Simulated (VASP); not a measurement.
**ScBiO3: single point with LDA**

Crystal: ScBiO3.

```
Sc Bi O
1.0
     2.85654    1.64923    4.76892
    -2.85654    1.64923    4.76892
     0.00000   -3.29845    4.76892
Sc Bi O
2 2 6
Cartesian
  0.0000 0.0000 3.1156
  0.0000 0.0000 10.2689
  0.0000 0.0000 -0.2782
  0.0000 0.0000 6.8752
  -1.2286 2.0322 6.5816
  -1.6280 0.3830 8.9660
  1.1456 1.2184 8.9660
  2.3742 0.0479 6.5816
  -1.1456 -2.0801 6.5816
  0.4823 -1.6013 8.9660
```

This cell differs from its parent crystal: atoms displaced along a vibrational mode.

```yaml
Program: VASP 6.6.1
Task: single point
Functional: LDA
Potentials_or_basis: VASP PAW LDA potentials, release 64 (Sc_sv, Bi_d, O)
Cutoff: 600 eV
k_mesh: 6 × 6 × 6
Occupations: gaussian, width 0.01 eV
Spin: no spin polarisation
```

* Pressure: -9.1 GPa
* Largest force: 0.928 eV/Å
* Band gap on the k mesh: 2.30 eV (least direct gap 2.34 eV)

Forces in eV/Å, atoms in the order of the input:
```
Sc   0.000  0.000 -0.091
Sc   0.000  0.000 -0.091
Bi   0.000  0.000  0.928
Bi   0.000  0.000  0.928
O    0.071 -0.535 -0.279
O   -0.071 -0.535 -0.279
O   -0.427  0.329 -0.279
O   -0.499  0.205 -0.279
O    0.427  0.329 -0.279
O    0.499  0.205 -0.279
```

Stress tensor (GPa, compression positive):
```
 -8.29   0.00   0.00
  0.00  -8.29   0.00
  0.00   0.00 -10.79
```

Levels at points of the mesh, in eV from the valence-band top:
```csv
k point,band 42,band 43,band 44,band 45,band 46,band 47
"(0.00, 0.00, 0.00)",-0.50,-0.40,-0.33,4.28,4.28,4.29
"(0.50, 0.00, 0.00)",-0.96,-0.46,-0.46,2.97,2.97,4.05
"(0.50, 0.50, 0.00)",-0.82,-0.70,-0.02,2.32,3.32,3.89
"(0.50, 0.50, 0.50)",-0.97,-0.14,-0.14,2.30,2.30,5.03
```

It took 11 min on 1 thread of Intel Xeon 8259CL (shared host), peak memory 0.41 GiB.

Caveat: the cell differs from its parent crystal (atoms displaced along a vibrational mode); the cell stands under tension; spin-orbit coupling is left out, which moves the levels of the heavy elements. A k mesh can miss the band edges.
